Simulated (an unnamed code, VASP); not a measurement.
PdPtSe2: VASP beside the unnamed code

```
Pd Pt Se
1.0
     3.39868    0.00000    0.00000
     0.00000    4.47808    0.00000
     0.00000    0.00000    4.48268
Pd Pt Se
1 1 2
Direct
  0.00000 0.00000 0.74910
  0.00000 0.50000 0.25114
  0.50000 0.00000 0.24938
  0.50000 0.50000 0.75039
```

Change from the starting cell: species swapped into the Ti2CuNi type (Pmm2, No. 25).

Alike in both runs: functional PBE; k mesh 4 × 3 × 3; occupations gaussian, width 0.15 eV; no spin polarisation.

The unnamed code relaxed the structure, and its values are those at the end. VASP's run is a single point on that final structure, the one shown.

```csv
,VASP,unnamed code
version,VASP 6.6.1,unnamed code
potentials or method,"VASP PAW PBE potentials, release 64 (Pd, Pt, Se)","scalar-relativistic, plane waves, PAW"
plane-wave cutoff (eV),500,420
valence electrons in the cell,32,68
```

```tsv
	VASP	unnamed code	unnamed code less VASP
gap on the k mesh at the Fermi level (eV)	none	none	-
pressure (GPa)	0.0	0.0	+0.06
rms of the force components (eV/Å)	0.004	0.004	0.0000
```

A gap of «none» marks a metal or a gap that the smearing closes. VASP's potentials hold 32 valence electrons a cell and the unnamed code's 68, so a difference there can come from the potentials and not from the codes.

The k mesh is coarse, so the values compare programs but aren't converged. Neither program's run includes spin-orbit coupling.

Cost of the runs:

|  | VASP | unnamed code |
| --- | --- | --- |
| wall time | not given | 24 s |
| run on | 1 core | 1 thread |
| processor | Intel Xeon 8259CL | AMD EPYC 9R45 (Zen 5) |
| launch command | `mpirun -np 1 vasp_std > vasp.out` | `dft run input.yaml --threads 1 --pin off --max-ram 2560MiB --backend cpu --events-out ev --progress --plain --runs-dir out` |

Each time is that of a single run on a host shared with other jobs, which can slow it. The unnamed code's time covers its whole relaxation, of 12 steps. The unnamed code was a development build.
